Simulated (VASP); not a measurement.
# Cd2Se3 (R-3m) in VASP: single point with PBE

Aim: the single point of Cd2Se3 with PBE.

Program: VASP 6.6.1. These are calculated values, not measurements. Logs are shortened: lines on timing, memory, paths and dates and some standing lists are left out, and cuts for length are marked.

## 1. The cell of the first run

Symmetry: R-3m, No. 166, trigonal system. The conventional cell has a = 4.258 Å, b = 4.258 Å, c = 24.875 Å, α = 90.00°, β = 90.00°, γ = 120.00°. Cd (site symmetry 3m) has 6 Se at 2.78 to 2.95 Å within 3.7 Å. Within 3.2 Å of Se (site symmetry 3m) lie 1 Se at 2.41 Å and 3 Cd at 2.78 Å. Se (site symmetry -3m) has 6 Cd at 2.95 Å and 6 Se at 3.83 Å within 3.9 Å.

## 2. Single point, PBE

Contents of POSCAR:

```
Cd2Se3
1.0
    2.1290656382      1.2292166193      8.2916157571
   -2.1290656382      1.2292166193      8.2916157571
    0.0000000000     -2.4584332386      8.2916157571
Cd Se
2 3
Direct
    0.2325176596      0.2325176596      0.2325176596
    0.7674823404      0.7674823404      0.7674823404
    0.9515735277      0.9515735277      0.9515735277
    0.0484264723      0.0484264723      0.0484264723
    0.5000000000      0.5000000000      0.5000000000
```

Contents of INCAR.step1:

```
PREC = Accurate ; ENCUT = 520
EDIFF = 1E-6 ; ISMEAR = 0
SIGMA = 0.1 ; LREAL = False
LASPH = True ; NELM = 80
ALGO = Normal ; ISIF = 2
LWAVE = False ; LCHARG = True
GGA = PE ; NBANDS = 29
```

Contents of KPOINTS.step1:

```
Automatic mesh
0
Gamma
  12 12 12
```

Contents of INCAR.step2:

```
PREC = Accurate ; ENCUT = 520
EDIFF = 1E-6 ; ISMEAR = -5
SIGMA = 0.1 ; LREAL = False
LASPH = True ; NELM = 80
ALGO = Normal ; ISIF = 2
LWAVE = False ; LCHARG = False
GGA = PE ; LORBIT = 10
NEDOS = 2001 ; ICHARG = 11
```

Contents of KPOINTS.step2:

```
Automatic mesh
0
Gamma
  18 18 18
```

Potentials or basis: VASP PAW PBE potentials, release 64 (Cd, Se).

Command:

```sh
> cat potpaw_PBE.64/Cd/POTCAR potpaw_PBE.64/Se/POTCAR > POTCAR
> cp INCAR.step1 INCAR
> cp KPOINTS.step1 KPOINTS
> mpirun -np 1 vasp_std > vasp.out
> cp INCAR.step2 INCAR
> cp KPOINTS.step2 KPOINTS
> mpirun -np 1 vasp_std > vasp.out
```

OUTCAR:

```text
PREC = Accurate
   ENCUT = 520
   EDIFF = 1E-6
   ISMEAR = -5
   LREAL = False
   LASPH = True
   NELM = 80
   ISIF = 2
   GGA = PE
   LORBIT = 10
   ICHARG = 11

 ion  position               nearest neighbor table
   1  0.233  0.233  0.233-   3 2.78   3 2.78   3 2.78   5 2.95   5 2.95   5 2.95
   2  0.767  0.767  0.767-   4 2.78   4 2.78   4 2.78   5 2.95   5 2.95   5 2.95
   3  0.952  0.952  0.952-   4 2.41   1 2.78   1 2.78   1 2.78
   4  0.048  0.048  0.048-   3 2.41   2 2.78   2 2.78   2 2.78
   5  0.500  0.500  0.500-   1 2.95   2 2.95   1 2.95   1 2.95   2 2.95   2 2.95

  LATTYP: Found a trigonal (rhomboedric) cell.
 ALAT       =     8.6483978778
 COS(alpha) =     0.8787904681

  Lattice vectors:

 A1 = (   2.1290656382,   1.2292166193,   8.2916157571)
 A2 = (  -2.1290656382,   1.2292166193,   8.2916157571)
 A3 = (   0.0000000000,  -2.4584332386,   8.2916157571)

Analysis of symmetry for initial positions (statically):
=====================================================================
 Subroutine PRICEL returns:
 Original cell was already a primitive cell.

 Routine SETGRP: Setting up the symmetry group for a
 trigonal (rhombohedral) supercell.

 Subroutine GETGRP returns: Found 12 space group operations
 (whereof 12 operations were pure point group operations)
 out of a pool of 12 trial point group operations.

The static configuration has the point symmetry D_3d.

Analysis of symmetry for dynamics (positions and initial velocities):
=====================================================================
 Subroutine PRICEL returns:
 Original cell was already a primitive cell.

 Routine SETGRP: Setting up the symmetry group for a
 trigonal (rhombohedral) supercell.

 Subroutine GETGRP returns: Found 12 space group operations
 (whereof 12 operations were pure point group operations)
 out of a pool of 12 trial point group operations.

The dynamic configuration has the point symmetry D_3d.

 Subroutine INISYM returns: Found 12 space group operations
 (whereof 12 operations are pure point group operations),
 and found     1 'primitive' translations

----------------------------------------------------------------------------------------

                                     Primitive cell

  volume of cell :     130.1991

  direct lattice vectors                    reciprocal lattice vectors
     2.129065638  1.229216619  8.291615757     0.234844803  0.135587710  0.040201252
    -2.129065638  1.229216619  8.291615757    -0.234844803  0.135587710  0.040201252
     0.000000000 -2.458433239  8.291615757     0.000000000 -0.271175420  0.040201252

  length of vectors
     8.648397878  8.648397878  8.648397878     0.274139106  0.274139106  0.274139106

  position of ions in fractional coordinates (direct lattice)
     0.232517660  0.232517660  0.232517660
     0.767482340  0.767482340  0.767482340
     0.951573528  0.951573528  0.951573528
     0.048426472  0.048426472  0.048426472
     0.500000000  0.500000000  0.500000000

  ion indices of the primitive-cell ions
   primitive index   ion index
                 1           1
                 2           2
                 3           3
                 4           4
                 5           5

----------------------------------------------------------------------------------------

 KPOINTS: Automatic mesh

Automatic generation of k-mesh.
 Grid dimensions read from file:
 generate k-points for:   18   18   18

 Generating k-lattice:

  Cartesian coordinates                     Fractional coordinates (reciprocal lattice)
     0.013046933  0.007532651  0.002233403     0.055555556 -0.000000000  0.000000000
    -0.013046933  0.007532651  0.002233403    -0.000000000  0.055555556  0.000000000
     0.000000000 -0.015065301  0.002233403     0.000000000  0.000000000  0.055555556

  Length of vectors
     0.015229950  0.015229950  0.015229950

  Shift w.r.t. Gamma in fractional coordinates (k-lattice)
     0.000000000  0.000000000  0.000000000

 TETIRR: Found   2916 inequivalent tetrahedra from    34992

 Subroutine IBZKPT returns following result:
 ===========================================

 Found    580 irreducible k-points:

 Following reciprocal coordinates:
            Coordinates               Weight
  0.000000  0.000000  0.000000      1.000000
  0.055556 -0.000000  0.000000      6.000000
  0.111111 -0.000000  0.000000      6.000000
  0.166667 -0.000000  0.000000      6.000000
  0.222222 -0.000000  0.000000      6.000000
  0.277778  0.000000  0.000000      6.000000
[... 16 lines left out ...]
 -0.277778  0.055556 -0.000000     12.000000
 -0.222222  0.055556 -0.000000     12.000000
 [... further k-points ...]
   k-points           NKPTS =    580   k-points in BZ     NKDIM =    580   number of bands    NBANDS=     25
   number of dos      NEDOS =   2001   number of ions     NIONS =      5
   total plane-waves  NPLWV = 262144
   dimension x,y,z NGX =    64 NGY =   64 NGZ =   64
   dimension x,y,z NGXF=   128 NGYF=  128 NGZF=  128
   ions per type =               2   3
   NGX,Y,Z   is equivalent  to a cutoff of  12.30, 12.30, 12.30 a.u.
   NGXF,Y,Z  is equivalent  to a cutoff of  24.61, 24.61, 24.61 a.u.
 SYSTEM =  unknown system
   PREC   = accura    normal or accurate (medium, high low for compatibility)
   ISTART =      0    job   : 0-new  1-cont  2-samecut
   ICHARG =     11    charge: 1-file 2-atom 10-const
   ISPIN  =      1    spin polarized calculation?
   LNONCOLLINEAR =      F non collinear calculations
   LSORBIT =      F    spin-orbit coupling
   LASPH  =      T    aspherical Exc in radial PAW
   ENCUT  =  520.0 eV  38.22 Ry    6.18 a.u.  16.08 16.08 16.08*2*pi/ulx,y,z
   NELM   =     80;   NELMIN=  2; NELMDL=  0     # of ELM steps
   EDIFF  = 0.1E-05   stopping-criterion for ELM
   LREAL  =      F    real-space projection
   EDIFFG = 0.1E-04   stopping-criterion for IOM
   NSW    =      0    number of steps for IOM
   IBRION =     -1    ionic relax: 0-MD 1-quasi-New 2-CG
   NFREE  =      0    steps in history (QN), initial steepest desc. (CG)
   ISIF   =      2    stress and relaxation
   ISYM   =      2    0-nonsym 1-usesym 2-fastsym
   POTIM  = 0.5000    time-step for ionic-motion
   TEBEG  =    0.0;   TEEND  =   0.0 temperature during run
   PSTRESS=    0.0 pullay stress
   NELECT =      42.0000    total number of electrons
   NUPDOWN=      -1.0000    fix difference up-down
   EMIN   =  10.00;   EMAX   =-10.00  energy-range for DOS
   EFERMI =   0.00;   METHOD = LEGACY
   ISMEAR =    -5;   SIGMA  =   0.10  broadening in eV -4-tet -1-fermi 0-gaus
   EFERMI_NEDOS =   21; number of points for ismear=-14 and -15
   IALGO  =     38    algorithm
   IMIX   =      4    mixing-type and parameters
     AMIX     =   0.40;   BMIX     =  1.00
     AMIX_MAG =   1.60;   BMIX_MAG =  1.00
  volume/ion in A,a.u.               =      26.04       175.73
  Fermi-wavevector in a.u.,A,eV,Ry     =   1.122764  2.121717 17.151503  1.260600
  Thomas-Fermi vector in A             =   2.259426
   LORBIT       =     10    0 simple, 1 ext, 2 COOP (PROOUT), +10 PAW based schemes
   GGA     = PE    functional components
   LHFCALC =     F    Hartree Fock is set to
   AEXX    =    0.0000 exact exchange contribution
   IVDW    =     0    specifies the selected vdW correction
   LEPSILON=     F    determine dielectric tensor
   LRPA    =     F    only Hartree local field effects (RPA)
 non-spin polarized calculation
 Fermi weights with tetrahedron method with Bloechl corrections
  energy-cutoff  :      520.00
  volume of cell :      130.20
 maximum number of plane-waves:      3534

 number of electron      42.0000001 magnetization

 Free energy of the ion-electron system (eV)
  ---------------------------------------------------
  ext. energy  EPLUGINS =         0.00000000
  ---------------------------------------------------
  free energy    TOTEN  =       -13.73005590 eV

  energy without entropy =      -13.73005590  energy(sigma->0) =      -13.73005590

 E-fermi :   2.1242     XC(G=0):  -9.3472

 val. band max:        2.1558017210   @ k =   0.5000   0.0556   0.0556
 cond. band min:       2.0570780903   @ k =   0.2778   0.2778   0.2778
 fundamental gap:     -0.0987236308
 Fermi energy:         2.1241880125

 k-point     1 :       0.0000    0.0000    0.0000
  band No.  band energies     occupation
      1     -12.0599      2.00000
      2     -10.2793      2.00000
      3      -9.8310      2.00000
      4      -6.2701      2.00000
      5      -6.2701      2.00000
      6      -6.1600      2.00000
[... 17 lines left out ...]
     24       4.5012      0.00000
     25       5.5564      0.00000

 k-point     2 :       0.0556   -0.0000    0.0000
  band No.  band energies     occupation
      1     -12.0514      2.00000
      2     -10.2761      2.00000
      3      -9.8213      2.00000
      4      -6.2660      2.00000
      5      -6.2617      2.00000
      6      -6.1615      2.00000
[... 17 lines left out ...]
     24       4.6548      0.00000
     25       5.5702      0.00000

 k-point     3 :       0.1111   -0.0000    0.0000
  band No.  band energies     occupation
      1     -12.0269      2.00000
      2     -10.2650      2.00000
      3      -9.7949      2.00000
      4      -6.2546      2.00000
      5      -6.2354      2.00000
      6      -6.1633      2.00000
[... 552 lines left out ...]
 k-point    23 :      -0.2778    0.0556   -0.0000
  band No.  band energies     occupation
      1     -11.8703      2.00000
      2     -10.1378      2.00000
      3      -9.6621      2.00000
      4      -6.1900      2.00000
      5      -6.1602      2.00000
      6      -6.1224      2.00000
[... 17 lines left out ...]
     24       5.3889      0.00000
     25       6.9299      0.00000

 k-point    24 :      -0.2222    0.0556   -0.0000
  band No.  band energies     occupation
      1     -11.9166      2.00000
      2     -10.1797      2.00000
      3      -9.7010      2.00000
      4      -6.2032      2.00000
      5      -6.1678      2.00000
      6      -6.1305      2.00000
[... 17 lines left out ...]
     24       5.1980      0.00000
     25       6.4806      0.00000

 [... further k-points ...]

------------------------ aborting loop because EDIFF is reached ----------------------------------------

  FORCE on cell =-STRESS in cart. coord.  units (eV):
  Direction    XX          YY          ZZ          XY          YZ          ZX
  --------------------------------------------------------------------------------------
  -------------------------------------------------------------------------------------
  Total        0.1953764      0.1953764      0.1654609      0.0000000     -0.0000000      0.0000000
  in kB        2.4042232      2.4042232      2.0360949      0.0000000     -0.0000000      0.0000000
  external PRESSURE =       2.2815137 kB  Pullay stress =       0.0000000 kB

 VOLUME and BASIS-vectors are now :
 -----------------------------------------------------------------------------
  energy-cutoff  :      520.00
  volume of cell :      130.20
      direct lattice vectors                 reciprocal lattice vectors
     2.129065638  1.229216619  8.291615757     0.234844803  0.135587710  0.040201252
    -2.129065638  1.229216619  8.291615757    -0.234844803  0.135587710  0.040201252
     0.000000000 -2.458433239  8.291615757     0.000000000 -0.271175420  0.040201252

 POSITION                                       TOTAL-FORCE (eV/Angst)
 -----------------------------------------------------------------------------------
      0.00000      0.00000      5.78384         0.000000     -0.000000     -0.000849
      0.00000      0.00000     19.09101         0.000000     -0.000000      0.000849
      0.00000      0.00000     23.67025         0.000000     -0.000000      0.009806
      0.00000      0.00000      1.20460         0.000000      0.000000     -0.009806
      0.00000      0.00000     12.43742        -0.000000     -0.000000      0.000000
 -----------------------------------------------------------------------------------
    total drift:                                0.000000      0.000000     -0.000000

  FREE ENERGIE OF THE ION-ELECTRON SYSTEM (eV)
  ---------------------------------------------------
  free  energy   TOTEN  =       -13.7300558959 eV

  energy  without entropy=      -13.7300558959  energy(sigma->0) =      -13.73005590

 total charge

# of ion       s       p       d       tot
------------------------------------------
    1        0.409   0.244   9.563  10.216
    2        0.409   0.244   9.563  10.216
    3        1.476   2.280   0.034   3.790
    4        1.476   2.280   0.034   3.790
    5        1.470   2.303   0.015   3.787
--------------------------------------------------
tot          5.240   7.350  19.210  31.800
```

It took 2 h on 1 thread of Intel Xeon 8259CL, shared host; peak memory 1.8 GiB.

What came out:

- Valence electrons inside the program's atomic spheres: Cd 10.22; Se 3.79

Levels at points of the mesh, in eV from the Fermi level:
| k point | band 19 | band 20 | band 21 | band 22 | band 23 | band 24 |
| --- | --- | --- | --- | --- | --- | --- |
| (0.00, 0.00, 0.00) | -0.82 | -0.23 | -0.23 | 0.97 | 1.95 | 2.38 |
| (0.50, 0.00, 0.00) | -2.22 | -0.81 | 0.05 | 0.23 | 1.18 | 3.37 |
| (0.50, 0.50, 0.00) | -1.65 | -0.97 | -0.94 | 1.47 | 2.08 | 3.25 |
| (0.50, 0.50, 0.50) | -0.90 | -0.90 | -0.14 | -0.14 | 2.27 | 3.16 |
